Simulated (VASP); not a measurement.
# SnO3 (Pm-3m) in VASP: a series of runs

SnO3 is run at these levels: PBE; tasks: single point.

Everything below comes from runs of VASP 6.6.1. Logs are shortened: lines on timing, memory, paths and dates and some standing lists are left out, and cuts for length are marked.

### Step 1. The cell of the first run

The structure is cubic, space group Pm-3m (No. 221). Conventional cell: a = 4.077 Å, b = 4.077 Å, c = 4.077 Å, α = 90.00°, β = 90.00°, γ = 90.00°. Within 2.7 Å of Sn (site symmetry m-3m) lie 6 O at 2.04 Å. Within 2.7 Å of O (site symmetry 4/mmm) lie 2 Sn at 2.04 Å.

The cell was generated, and may not be a known phase.

### Step 2. Single point, PBE

File INCAR:

```
PREC     = Accurate       # precision mode
ENCUT    = 600            # plane-wave cutoff, eV
EDIFF    = 1E-6           # SCF threshold, eV
ISMEAR   = 0              # smearing method
SIGMA    = 0.2            # smearing width, eV
LREAL    = F              # projectors in reciprocal space
LASPH    = T              # aspherical terms in the spheres
NELM     = 120            # most SCF steps
ALGO     = Normal         # electronic algorithm
ISIF     = 2              # what is computed and relaxed
LWAVE    = F              # write WAVECAR
LCHARG   = F              # write CHGCAR
GGA      = PE             # functional
NBANDS   = 24             # bands
GGA_COMPAT= F
```

File KPOINTS:

```
regular mesh
0
Gamma
  5 5 5
```

File POSCAR:

```
SnO3
1.0
    4.0765899852      0.0000000000      0.0000000000
    0.0000000000      4.0765899852      0.0000000000
    0.0000000000      0.0000000000      4.0765899852
Sn O
1 3
Direct
    0.0000000000      0.0000000000      0.0000000000
    0.0000000000      0.0000000000      0.5000000000
    0.0000000000      0.5000000000      0.0000000000
    0.5000000000      0.0000000000      0.0000000000
```

Potentials or basis: VASP PAW PBE potentials, release 64 (Sn_d, O).

Launch:

```sh
cat potpaw_PBE.64/Sn_d/POTCAR potpaw_PBE.64/O/POTCAR > POTCAR
mpirun -np 1 vasp_std > vasp.out
```

OUTCAR:

```text
PREC = Accurate
   ENCUT = 600
   EDIFF = 1E-6
   ISMEAR = 0
   LREAL = F
   LASPH = T
   NELM = 120
   ISIF = 2
   GGA = PE

 ion  position               nearest neighbor table
   1  0.000  0.000  0.000-   2 2.04   3 2.04   4 2.04   2 2.04   3 2.04   4 2.04
   2  0.000  0.000  0.500-   1 2.04   1 2.04
   3  0.000  0.500  0.000-   1 2.04   1 2.04
   4  0.500  0.000  0.000-   1 2.04   1 2.04

  LATTYP: Found a simple cubic cell.
 ALAT       =     4.0765899852

  Lattice vectors:

 A1 = (   4.0765899852,   0.0000000000,   0.0000000000)
 A2 = (   0.0000000000,   4.0765899852,   0.0000000000)
 A3 = (   0.0000000000,   0.0000000000,   4.0765899852)

Analysis of symmetry for initial positions (statically):
=====================================================================
 Subroutine PRICEL returns:
 Original cell was already a primitive cell.

 Routine SETGRP: Setting up the symmetry group for a
 simple cubic supercell.

 Subroutine GETGRP returns: Found 48 space group operations
 (whereof 48 operations were pure point group operations)
 out of a pool of 48 trial point group operations.

The static configuration has the point symmetry O_h .

Analysis of symmetry for dynamics (positions and initial velocities):
=====================================================================
 Subroutine PRICEL returns:
 Original cell was already a primitive cell.

 Routine SETGRP: Setting up the symmetry group for a
 simple cubic supercell.

 Subroutine GETGRP returns: Found 48 space group operations
 (whereof 48 operations were pure point group operations)
 out of a pool of 48 trial point group operations.

The dynamic configuration has the point symmetry O_h .

 Subroutine INISYM returns: Found 48 space group operations
 (whereof 48 operations are pure point group operations),
 and found     1 'primitive' translations

----------------------------------------------------------------------------------------

                                     Primitive cell

  volume of cell :      67.7472

  direct lattice vectors                    reciprocal lattice vectors
     4.076589985  0.000000000  0.000000000     0.245303061  0.000000000  0.000000000
     0.000000000  4.076589985  0.000000000     0.000000000  0.245303061  0.000000000
     0.000000000  0.000000000  4.076589985     0.000000000  0.000000000  0.245303061

  length of vectors
     4.076589985  4.076589985  4.076589985     0.245303061  0.245303061  0.245303061

  position of ions in fractional coordinates (direct lattice)
     0.000000000  0.000000000  0.000000000
     0.000000000  0.000000000  0.500000000
     0.000000000  0.500000000  0.000000000
     0.500000000  0.000000000  0.000000000

  ion indices of the primitive-cell ions
   primitive index   ion index
                 1           1
                 2           2
                 3           3
                 4           4

----------------------------------------------------------------------------------------

 KPOINTS: regular mesh

Automatic generation of k-mesh.
 Grid dimensions read from file:
 generate k-points for:    5    5    5

 Generating k-lattice:

  Cartesian coordinates                     Fractional coordinates (reciprocal lattice)
     0.049060612  0.000000000  0.000000000     0.200000000  0.000000000  0.000000000
     0.000000000  0.049060612  0.000000000     0.000000000  0.200000000  0.000000000
     0.000000000  0.000000000  0.049060612     0.000000000  0.000000000  0.200000000

  Length of vectors
     0.049060612  0.049060612  0.049060612

  Shift w.r.t. Gamma in fractional coordinates (k-lattice)
     0.000000000  0.000000000  0.000000000

 Subroutine IBZKPT returns following result:
 ===========================================

 Found     10 irreducible k-points:

 Following reciprocal coordinates:
            Coordinates               Weight
  0.000000  0.000000  0.000000      1.000000
  0.200000  0.000000  0.000000      6.000000
  0.400000  0.000000  0.000000      6.000000
  0.200000  0.200000  0.000000     12.000000
  0.400000  0.200000  0.000000     24.000000
  0.400000  0.400000  0.000000     12.000000
  0.200000  0.200000  0.200000      8.000000
  0.400000  0.200000  0.200000     24.000000
  0.400000  0.400000  0.200000     24.000000
  0.400000  0.400000  0.400000      8.000000
   k-points           NKPTS =     10   k-points in BZ     NKDIM =     10   number of bands    NBANDS=     24
   number of dos      NEDOS =    301   number of ions     NIONS =      4
   total plane-waves  NPLWV =  46656
   dimension x,y,z NGX =    36 NGY =   36 NGZ =   36
   dimension x,y,z NGXF=    72 NGYF=   72 NGZF=   72
   ions per type =               1   3
   NGX,Y,Z   is equivalent  to a cutoff of  14.68, 14.68, 14.68 a.u.
   NGXF,Y,Z  is equivalent  to a cutoff of  29.36, 29.36, 29.36 a.u.
 SYSTEM =  unknown system
   PREC   = accura    normal or accurate (medium, high low for compatibility)
   ISTART =      0    job   : 0-new  1-cont  2-samecut
   ICHARG =      2    charge: 1-file 2-atom 10-const
   ISPIN  =      1    spin polarized calculation?
   LNONCOLLINEAR =      F non collinear calculations
   LSORBIT =      F    spin-orbit coupling
   LASPH  =      T    aspherical Exc in radial PAW
   ENCUT  =  600.0 eV  44.10 Ry    6.64 a.u.   8.14  8.14  8.14*2*pi/ulx,y,z
   NELM   =    120;   NELMIN=  2; NELMDL= -5     # of ELM steps
   EDIFF  = 0.1E-05   stopping-criterion for ELM
   LREAL  =      F    real-space projection
   EDIFFG = 0.1E-04   stopping-criterion for IOM
   NSW    =      0    number of steps for IOM
   IBRION =     -1    ionic relax: 0-MD 1-quasi-New 2-CG
   NFREE  =      0    steps in history (QN), initial steepest desc. (CG)
   ISIF   =      2    stress and relaxation
   ISYM   =      2    0-nonsym 1-usesym 2-fastsym
   POTIM  = 0.5000    time-step for ionic-motion
   TEBEG  =    0.0;   TEEND  =   0.0 temperature during run
   PSTRESS=    0.0 pullay stress
   NELECT =      32.0000    total number of electrons
   NUPDOWN=      -1.0000    fix difference up-down
   EMIN   =  10.00;   EMAX   =-10.00  energy-range for DOS
   EFERMI =   0.00;   METHOD = LEGACY
   ISMEAR =     0;   SIGMA  =   0.20  broadening in eV -4-tet -1-fermi 0-gaus
   EFERMI_NEDOS =   21; number of points for ismear=-14 and -15
   IALGO  =     38    algorithm
   IMIX   =      4    mixing-type and parameters
     AMIX     =   0.40;   BMIX     =  1.00
     AMIX_MAG =   1.60;   BMIX_MAG =  1.00
  volume/ion in A,a.u.               =      16.94       114.30
  Fermi-wavevector in a.u.,A,eV,Ry     =   1.274954  2.409313 22.116369  1.625507
  Thomas-Fermi vector in A             =   2.407693
   LORBIT       =      0    0 simple, 1 ext, 2 COOP (PROOUT), +10 PAW based schemes
   GGA     = PE    functional components
   LHFCALC =     F    Hartree Fock is set to
   AEXX    =    0.0000 exact exchange contribution
   IVDW    =     0    specifies the selected vdW correction
   LEPSILON=     F    determine dielectric tensor
   LRPA    =     F    only Hartree local field effects (RPA)
 non-spin polarized calculation
 Gauss-broadening in eV      SIGMA  =   0.20
  energy-cutoff  :      600.00
  volume of cell :       67.75
 maximum number of plane-waves:      2301
 NGX is ok and might be reduce to    36
   NGX = 17   NGY = 17   NGZ = 17

 number of electron      32.0000000 magnetization

 Free energy of the ion-electron system (eV)
  ---------------------------------------------------
  ext. energy  EPLUGINS =         0.00000000
  ---------------------------------------------------
  free energy    TOTEN  =       -20.20900996 eV

  energy without entropy =      -20.07101025  energy(sigma->0) =      -20.14001011

 E-fermi :  -0.0503     XC(G=0):  -8.6509

 val. band max:       -0.0503432233   @ k =   0.4000   0.2000   0.0000
 cond. band min:       0.0282254708   @ k =   0.4000   0.2000   0.2000
 fundamental gap:      0.0785686941
 Fermi energy:        -0.0502641881

 k-point     1 :       0.0000    0.0000    0.0000
  band No.  band energies     occupation
      1     -20.1782      2.00000
      2     -20.1782      2.00000
      3     -19.1774      2.00000
      4     -19.1774      2.00000
      5     -19.1774      2.00000
      6     -17.5858      2.00000
[... 16 lines left out ...]
     23      14.2441      0.00000
     24      14.2441      0.00000

 k-point     2 :       0.2000    0.0000    0.0000
  band No.  band energies     occupation
      1     -20.1774      2.00000
      2     -20.0602      2.00000
      3     -19.1834      2.00000
      4     -19.1834      2.00000
      5     -19.1772      2.00000
      6     -17.4399      2.00000
[... 16 lines left out ...]
     23      14.7150      0.00000
     24      14.9511      0.00000

 k-point     3 :       0.4000    0.0000    0.0000
  band No.  band energies     occupation
      1     -20.1760      2.00000
      2     -19.8606      2.00000
      3     -19.1932      2.00000
      4     -19.1932      2.00000
      5     -19.1770      2.00000
      6     -16.9330      2.00000
[... 16 lines left out ...]
     23      13.4128      0.00000
     24      14.9591      0.00000

 k-point     4 :       0.2000    0.2000    0.0000
  band No.  band energies     occupation
      1     -20.1212      2.00000
      2     -19.9895      2.00000
      3     -19.1897      2.00000
      4     -19.1833      2.00000
      5     -19.1833      2.00000
      6     -17.3121      2.00000
[... 16 lines left out ...]
     23      13.9832      0.00000
     24      14.9777      0.00000

 k-point     5 :       0.4000    0.2000    0.0000
  band No.  band energies     occupation
      1     -20.1019      2.00000
      2     -19.7897      2.00000
      3     -19.1997      2.00000
      4     -19.1931      2.00000
      5     -19.1830      2.00000
      6     -16.8583      2.00000
[... 73 lines left out ...]
 k-point     8 :       0.4000    0.2000    0.2000
  band No.  band energies     occupation
      1     -19.9875      2.00000
      2     -19.7562      2.00000
      3     -19.1996      2.00000
      4     -19.1995      2.00000
      5     -19.1892      2.00000
      6     -16.7956      2.00000
[... 16 lines left out ...]
     23      13.5535      0.00000
     24      14.3177      0.00000

 k-point     9 :       0.4000    0.4000    0.2000
  band No.  band energies     occupation
      1     -19.8822      2.00000
      2     -19.5911      2.00000
      3     -19.2099      2.00000
      4     -19.1992      2.00000
      5     -19.1992      2.00000
      6     -16.5556      2.00000
[... 16 lines left out ...]
     23      13.8907      0.00000
     24      14.0887      0.00000

 k-point    10 :       0.4000    0.4000    0.4000
  band No.  band energies     occupation
      1     -19.5906      2.00000
      2     -19.5906      2.00000
      3     -19.2096      2.00000
      4     -19.2096      2.00000
      5     -19.2096      2.00000
      6     -16.4438      2.00000
[... 16 lines left out ...]
     23      14.0268      0.00000
     24      14.0268      0.00000

------------------------ aborting loop because EDIFF is reached ----------------------------------------

  FORCE on cell =-STRESS in cart. coord.  units (eV):
  Direction    XX          YY          ZZ          XY          YZ          ZX
  --------------------------------------------------------------------------------------
  -------------------------------------------------------------------------------------
  Total        0.0993180      0.0993180      0.0993180     -0.0000000      0.0000000     -0.0000000
  in kB        2.3488084      2.3488084      2.3488084     -0.0000000      0.0000000     -0.0000000
  external PRESSURE =       2.3488084 kB  Pullay stress =       0.0000000 kB

 VOLUME and BASIS-vectors are now :
 -----------------------------------------------------------------------------
  energy-cutoff  :      600.00
  volume of cell :       67.75
      direct lattice vectors                 reciprocal lattice vectors
     4.076589985  0.000000000  0.000000000     0.245303061  0.000000000  0.000000000
     0.000000000  4.076589985  0.000000000     0.000000000  0.245303061  0.000000000
     0.000000000  0.000000000  4.076589985     0.000000000  0.000000000  0.245303061

 POSITION                                       TOTAL-FORCE (eV/Angst)
 -----------------------------------------------------------------------------------
      0.00000      0.00000      0.00000         0.000000      0.000000      0.000000
      0.00000      0.00000      2.03829         0.000000      0.000000      0.000000
      0.00000      2.03829      0.00000         0.000000      0.000000      0.000000
      2.03829      0.00000      0.00000         0.000000      0.000000      0.000000
 -----------------------------------------------------------------------------------
    total drift:                                0.000000      0.000000     -0.000000

  FREE ENERGIE OF THE ION-ELECTRON SYSTEM (eV)
  ---------------------------------------------------
  free  energy   TOTEN  =       -20.2090099604 eV

  energy  without entropy=      -20.0710102532  energy(sigma->0) =      -20.14001011
```

Wall time 24 s (1 thread of Intel Xeon Platinum 8375C at 2.90GHz (Ice Lake), shared host); peak memory 0.2 GiB.

Results:

- Free energy: -20.2090 eV
- Pressure: 0.2 GPa
- Band gap on the k mesh: zero (bands 16 and 17 overlap by 0.71 eV)

Levels at points of the mesh, in eV from the Fermi level:
| k point | band 13 | band 14 | band 15 | band 16 | band 17 | band 18 | band 19 | band 20 | band 21 | band 22 |
| --- | --- | --- | --- | --- | --- | --- | --- | --- | --- | --- |
| (0.00, 0.00, 0.00) | -0.40 | -0.40 | -0.33 | -0.33 | -0.33 | 2.04 | 8.14 | 13.99 | 13.99 | 13.99 |

Caveat: semilocal functionals underestimate gaps, and a narrow one can read as zero; spin-orbit coupling is left out, which moves the levels of the heavy elements.

### Step 3. Single point, PBE

This run uses another cell than the first one, of 16.85 Å³/atom.

File INCAR:

```
SYSTEM = SnO3
  PREC = Accurate
  ENCUT = 600
  EDIFF = 1E-6
  ISMEAR = 0
  SIGMA = 0.2
  LREAL = .False.
  LASPH = .True.
  NELM = 120
  ALGO = Normal
  ISIF = 2
  LWAVE = .False.
  LCHARG = .False.
  GGA = PE
  NBANDS = 24
  GGA_COMPAT = .False.
```

File KPOINTS:

```
regular mesh
0
Gamma
  5 5 5
  0 0 0
```

File POSCAR:

```
SnO3
1.0
    4.0696022653      0.0000000000      0.0000000000
    0.0000000000      4.0696022653      0.0000000000
    0.0000000000      0.0000000000      4.0696022653
Sn O
1 3
Direct
    0.0000000000      0.0000000000      0.0000000000
    0.5000000000      0.0000000000      0.0000000000
    0.0000000000      0.5000000000      0.0000000000
    0.0000000000      0.0000000000      0.5000000000
```

Potentials or basis: VASP PAW PBE potentials, release 64 (Sn_d, O).

Launch:

```sh
cat potpaw_PBE.64/Sn_d/POTCAR potpaw_PBE.64/O/POTCAR > POTCAR
mpirun -np 1 vasp_std > vasp.out
```

Run time: 19 s. Hardware: 1 thread of Intel Xeon Platinum 8375C at 2.90GHz (Ice Lake), shared host; peak memory 0.21 GiB.

The run converged. Its results:

| Quantity | Value |
| --- | --- |
| Free energy | -20.2073 eV |
| Pressure | 0.8 GPa |
| Band gap on the k mesh | zero (bands 16 and 17 overlap by 0.71 eV) |

Levels at points of the mesh, in eV from the Fermi level:
```
           k point  band 13  band 14  band 15  band 16  band 17  band 18  band 19  band 20  band 21  band 22
(0.00, 0.00, 0.00)    -0.40    -0.40    -0.34    -0.34    -0.34     2.11     8.15    14.06    14.06    14.06
```

Caveat: semilocal functionals underestimate gaps, and a narrow one can read as zero; spin-orbit coupling is left out, which moves the levels of the heavy elements.

The gap in the log of VASP goes by the Fermi energy; the results here count the filled bands.